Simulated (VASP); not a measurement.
**MoSeS: single point with PBEsol+D4**

The system is MoSeS, a slab with vacuum.

```
CELL_PARAMETERS angstrom
0.00000 5.51732 0.00000
-4.77814 -2.75866 0.00000
0.00000 0.00000 32.33664
ATOMIC_POSITIONS crystal
S 0.50000 0.00000 0.52897
S 0.16667 0.33333 0.52732
S 0.83333 0.66667 0.53368
Mo 0.83251 0.33057 0.57885
Mo 0.49806 0.66749 0.57885
Mo 0.16943 0.00194 0.57885
Se 0.50000 0.00000 0.63169
Se 0.16667 0.33333 0.63147
Se 0.83333 0.66667 0.63117
```

| Quantity | Value |
| --- | --- |
| Program | VASP 6.6.1 |
| Task | single point |
| Functional | PBEsol |
| Dispersion | D4 |
| Potentials or basis | VASP PAW PBE potentials, release 64 (S, Mo_sv, Se) |
| Cutoff | 400 eV |
| k mesh | 9 × 9 × 1 |
| Occupations | gaussian, width 0.04 eV |
| Spin | no spin polarisation |
| Dipole correction | yes |
| Further INCAR settings | ALGO = Normal; EDIFF = 1e-06; NBANDS = 49; NELMDL = -8 |

| Item | Value |
| --- | --- |
| Largest force | 1.726 eV/Å |
| Band gap on the k mesh | 1.67 eV |
| Dispersion energy per atom | -0.179 eV |

Forces in eV/Å, atoms in the order of the input:
```
S    0.000  0.000  1.127
S    0.000  0.000  1.726
S    0.000  0.000 -0.578
Mo   0.229  0.313 -0.748
Mo   0.157 -0.355 -0.748
Mo  -0.386  0.042 -0.748
Se   0.000  0.000 -0.047
Se   0.000  0.000 -0.073
Se   0.000  0.000  0.090
```

Levels at points of the mesh, in eV from the valence-band top:
| k point | band 36 | band 37 | band 38 | band 39 | band 40 | band 41 | band 42 | band 43 |
| --- | --- | --- | --- | --- | --- | --- | --- | --- |
| (0.00, 0.00, 0.00) | -1.09 | -0.29 | 0.00 | 0.00 | 1.79 | 1.79 | 2.60 | 2.60 |

It took 24 min on 1 thread of Intel(R) Xeon(R) Platinum 8259CL CPU @ 2.50GHz (Skylake/Cascade Lake) (shared host), peak memory 0.82 GiB.

Caveat: the PAW data sets were made with another functional, which shifts forces and pressure a little.
